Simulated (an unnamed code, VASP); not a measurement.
**GaN: VASP beside the unnamed code**

INCAR

```
SYSTEM = GaN
  PREC = Accurate
  ENCUT = 600
  EDIFF = 1E-6
  ISMEAR = 0
  SIGMA = 0.01
  LREAL = .FALSE.
  LASPH = .TRUE.
  NELM = 120
  ALGO = Normal
  ISIF = 2
  LWAVE = .FALSE.
  LCHARG = .TRUE.
  GGA = PE
  LELF = .TRUE.
  LVHAR = .TRUE.
  NBANDS = 26
  GGA_COMPAT = .FALSE.
```

File KPOINTS:

```
Automatic mesh
0
G
  6 6 4
  0 0 0
```

Contents of POSCAR:

```
GaN
1.0
    3.2062821836      0.0000000000      0.0000000000
   -1.6031410918      2.7767220404      0.0000000000
    0.0000000000      0.0000000000      5.2086961511
Ga N
2 2
Direct
    0.3333333333      0.6666666667      0.0000000000
    0.6666666667      0.3333333333      0.5000000000
    0.3333333333      0.6666666667      0.3750000000
    0.6666666667      0.3333333333      0.8750000000
```

Input for the unnamed code:

```yaml
crystal:
  lattice:
    - [3.206282183596786, 0.0, 0.0]
    - [-1.603141091798393, 2.776722040446663, 0.0]
    - [0.0, 0.0, 5.208696151088364]
  atoms:
    - { symbol: Ga, position: [0.3333333333333333, 0.6666666666666666, 0.0] }
    - { symbol: Ga, position: [0.6666666666666666, 0.3333333333333333, 0.5] }
    - { symbol: "N", position: [0.3333333333333333, 0.6666666666666666, 0.375] }
    - { symbol: "N", position: [0.6666666666666666, 0.3333333333333333, 0.875] }
basis:
  ecutwfc: 500.0
kpoints:
  mp_grid:
    grid: [6, 6, 4]
hamiltonian:
  xc: pbe
scf:
  occupations:
    method: fixed
output:
  stress: true
```

Alike in both runs: task single point; functional PBE; k mesh 6 × 6 × 4; no spin polarisation.

|  | VASP | unnamed code |
| --- | --- | --- |
| version | VASP 6.6.1 | unnamed code |
| potentials or method | VASP PAW PBE potentials, release 64 (Ga_d, N), cutoff 600 eV | plane waves, PAW |
| occupations | gaussian, width 0.01 eV | fixed |
| valence electrons in the cell | 36 | 36 |

VASP gave:

- pressure (GPa): 2.4
- traceless stress, the component that is largest in VASP (GPa): 1.26

**Question.** What did the unnamed code give for the same quantities?

**Answer.** Pressure (GPa): 2.5; traceless stress, the component that is largest in VASP (GPa): 1.25.

Run times:

- unnamed code: 1.8 s of wall time on 1 thread of an Arm Neoverse V2.

Each time is that of a single run on a shared host, so it is rough. A time includes anything else that the run computed. The unnamed code was a development build. These times show the scale of the cost.
